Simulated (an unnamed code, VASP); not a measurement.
Two plane-wave programs on CdS

File INCAR:

```
PREC     = Accurate       # precision mode
ENCUT    = 600            # plane-wave cutoff, eV
EDIFF    = 1E-6           # SCF threshold, eV
ISMEAR   = -1             # smearing method
SIGMA    = 0.05           # smearing width, eV
LREAL    = False          # projectors in reciprocal space
LASPH    = True           # aspherical terms in the spheres
NELM     = 80             # most SCF steps
ALGO     = Normal         # electronic algorithm
ISIF     = 3              # what is computed and relaxed
LWAVE    = False          # write WAVECAR
LCHARG   = False          # write CHGCAR
GGA      = B5             # functional
ALDAX    = 1.0          
AGGAX    = 1.0          
AGGAC    = 1.0          
ALDAC    = 0.0          
IVDW     = 13             # dispersion correction
VDW_S6   = 1.0          
VDW_S8   = 2.34076671   
VDW_A1   = 0.44488865   
VDW_A2   = 4.0933009    
IBRION   = 2              # ionic algorithm
NSW      = 60             # ionic steps
EDIFFG   = -0.01          # ionic threshold
```

The input KPOINTS:

```
Automatic mesh
0
Gamma
  7 7 4
```

POSCAR

```
CdS
1.0
    4.1500000000      0.0000000000      0.0000000000
   -2.0750000000      3.5940054257      0.0000000000
    0.0000000000      0.0000000000      6.7370000000
Cd S
2 2
Direct
    0.6666666667      0.3333333333      0.5000000000
    0.3333333333      0.6666666667      0.0000000000
    0.6666666667      0.3333333333      0.8750000000
    0.3333333333      0.6666666667      0.3750000000
```

The input input.yaml:

```yaml
crystal:
  lattice:
    - [4.15, 0.0, 0.0]
    - [-2.075, 3.5940054257, 0.0]
    - [0.0, 0.0, 6.737]
  atoms:
    - { symbol: Cd, position: [0.6666666667, 0.3333333333, 0.5] }
    - { symbol: Cd, position: [0.3333333333, 0.6666666667, 0.0] }
    - { symbol: S, position: [0.6666666667, 0.3333333333, 0.875] }
    - { symbol: S, position: [0.3333333333, 0.6666666667, 0.375] }
hamiltonian:
  xc: blyp
  pseudopotentials: { kind: paw }
  dispersion: d4
kpoints:
  mp_grid: { grid: [7, 7, 4] }
scf:
  occupations: { method: fermi_dirac, width: 0.05 }
output:
  forces: true
  stress: true
relax:
  f_tol: 0.01
  max_steps: 40
  cell: { stress_tol: 0.05 }
```

Alike in both runs: task relaxation of cell and atoms; functional BLYP; dispersion D4; k mesh 7 × 7 × 4; occupations fermi-dirac, width 0.05 eV; no spin polarisation.

|  | VASP | unnamed code |
| --- | --- | --- |
| version | VASP 6.6.1 | unnamed code |
| potentials or method | VASP PAW PBE potentials, release 64 (Cd, S) | unnamed-code PAW |
| plane-wave cutoff (eV) | 600 | 420 |
| valence electrons in the cell | 36 | 52 |

The unnamed code gave:

```
relaxed volume (Å³/atom)                                                      : 25.55
relaxed length of the cell vector where the two differ most in proportion (Å) : 4.164
```

**Question.** Estimate VASP's values.

**Answer.** Relaxed volume (Å³/atom): 25.72; relaxed length of the cell vector where the two differ most in proportion (Å): 4.176.

VASP's potentials were made for PBE, not for BLYP. VASP's potentials hold 36 valence electrons a cell and the unnamed code's 52, so a difference there can come from the potentials and not from the codes.

Noted on the unnamed code's run: odd divisions of the mesh miss points on the zone boundary, where band edges often lie, so the gap on the mesh can be too wide; the plane-wave basis is chosen anew once the cell has moved, so the energies of steps on either side of that aren't comparable.

Run times:

- unnamed code: 12 s of wall time on 2 threads of an Arm Neoverse V1, started by `dft run input.yaml --threads 2 --pin off --max-ram 5120MiB --backend cpu --events-out ev --progress --plain --runs-dir out`.

Each run was timed once on a shared host, so it is rough. The unnamed code's time covers its whole relaxation, of 4 steps. The unnamed code was a development build. These times show the scale of the cost.
